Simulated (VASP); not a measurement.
The system is Sn3Se.

```
Sn Se
1.0
     4.74188    0.00000    0.00000
     0.00000    4.74188    0.00000
     0.00000    0.00000    4.74188
Sn Se
3 1
Direct
  0.00000 0.50000 0.50000
  0.50000 0.00000 0.50000
  0.50000 0.50000 0.00000
  0.00000 0.00000 0.00000
```

Base run:

- Program: VASP 6.6.1
- Functional: BLYP
- Potentials or basis: VASP PAW PBE potentials, release 64 (Sn_d, Se)
- Cutoff: 500 eV
- k mesh: 6 × 6 × 6
- Occupations: fermi-dirac, width 0.1 eV
- Spin: no spin polarisation

Its results: band gap on the k mesh zero (bands 24 and 25 overlap by 2.23 eV); pressure 5.0 GPa.

**Question.** The run is repeated on the same cell with these changes: functional from BLYP to PBE. What comes out?

**Answer.** Band gap on the k mesh zero (bands 24 and 25 overlap by 2.29 eV); pressure 0.2 GPa.

PBE binds more tightly than BLYP, so the same cell stands under less pressure.

Caveats: spin-orbit coupling is left out, which moves the levels of the heavy elements; the cell stands under pressure (at least some runs); the PAW data sets were made with another functional, which shifts forces and pressure a little (at least some runs).

Wall times with 4 atoms in the input: PBE single point, 50 s; BLYP single point, 58 s. They ran on one MPI rank of Intel Xeon 8481C. Launch command: `mpirun -np 1 vasp_std > vasp.out`. The times give a sense of scale, and aren't a controlled comparison. The hosts were shared with other jobs.
